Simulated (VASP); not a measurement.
The system is BP.

```
B P
1.0
     0.01791    2.26354    2.26354
     2.26354    0.01791    2.26354
     2.26354    2.26354    0.01791
B P
1 1
Direct
  0.00032 0.00032 0.00032
  0.24968 0.24968 0.24968
```

This cell differs from its parent crystal: epitaxial 111 strain -1.0%.

Base run:

| Item | Value |
| --- | --- |
| Program | VASP 6.6.1 |
| Functional | PBE |
| Potentials or basis | VASP PAW PBE potentials, release 64 (B, P) |
| Cutoff | 520 eV |
| k mesh | 6 × 6 × 6 |
| Occupations | gaussian, width 0.01 eV |
| Spin | no spin polarisation |

Its results: band gap on the k mesh 1.24 eV, indirect (least direct gap 3.25 eV); pressure 4.3 GPa; largest force 0.007 eV/Å.

The run is repeated on the same cell with these changes: k mesh from 6 × 6 × 6 to 10 × 10 × 10; occupations from gaussian, width 0.01 eV to fermi-dirac, width 0.02 eV. What comes out?

Band gap on the k mesh 1.17 eV, indirect (least direct gap 3.25 eV); pressure 4.2 GPa; largest force 0.009 eV/Å.

A k mesh can miss the band edges.

Of two timed runs behind this (PBE single point; inputs of 2 atoms), the shorter needed 12 s of wall time and the longer 30 s, on one MPI rank of Intel Xeon 8259CL. Launch command: `mpirun -np 1 vasp_std > vasp.out`. The hosts were shared with other jobs.
